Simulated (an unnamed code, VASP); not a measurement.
**One calculation of Al3Cu, two programs**

```
Al Cu
1.0
     3.92889    0.00000    0.00000
     0.00000    3.92889    0.00000
     0.00000    0.00000    3.92889
Al Cu
3 1
Cartesian
  0.0000 1.9644 1.9644
  1.9644 0.0000 1.9644
  1.9644 1.9644 0.0000
  0.0000 0.0000 0.0000
```

Alike in both runs: task single point; functional HSE06; k mesh 6 × 6 × 6; occupations gaussian, width 0.1 eV; no spin polarisation.

|  | VASP | unnamed code |
| --- | --- | --- |
| version | VASP 6.6.1 | unnamed code |
| potentials or method | VASP PAW PBE potentials, release 64 (Al, Cu) | scalar-relativistic, plane waves, PAW |
| plane-wave cutoff (eV) | 520 | 420 |
| valence electrons in the cell | 20 | 28 |

|  | VASP | unnamed code | unnamed code less VASP |
| --- | --- | --- | --- |
| gap on the k mesh at the Fermi level (eV) | none | none | - |
| pressure (GPa) | -0.4 | -0.4 | -0.03 |

A gap of «none» marks a metal or a gap that the smearing closes. With one functional, cell and mesh, what is left measures potentials, basis and numerics. VASP's potentials hold 20 valence electrons a cell and the unnamed code's 28, so a difference there can come from the potentials and not from the codes. The unnamed code's warnings: filled band counts differ across k points, stress exchange threshold loose, stress scf threshold loose.

Cost of the runs:

|  | VASP | unnamed code |
| --- | --- | --- |
| wall time | not given | 8.5 min |
| run on | 4 cores (one MPI rank each) | 2 threads |
| processor | AMD EPYC 7R43 (Zen 3) | Arm Neoverse V1 |
| launch command | `mpirun -np 4 vasp_std > vasp.out` | `dft run input.yaml --threads 2 --pin off --max-ram 5120MiB --backend cpu --events-out ev --progress --plain --runs-dir out` |

Each time is that of a single run on a shared host, so it is rough. A run may also have computed things that aren't shown. The unnamed code was a development build. These times show the scale of the cost.
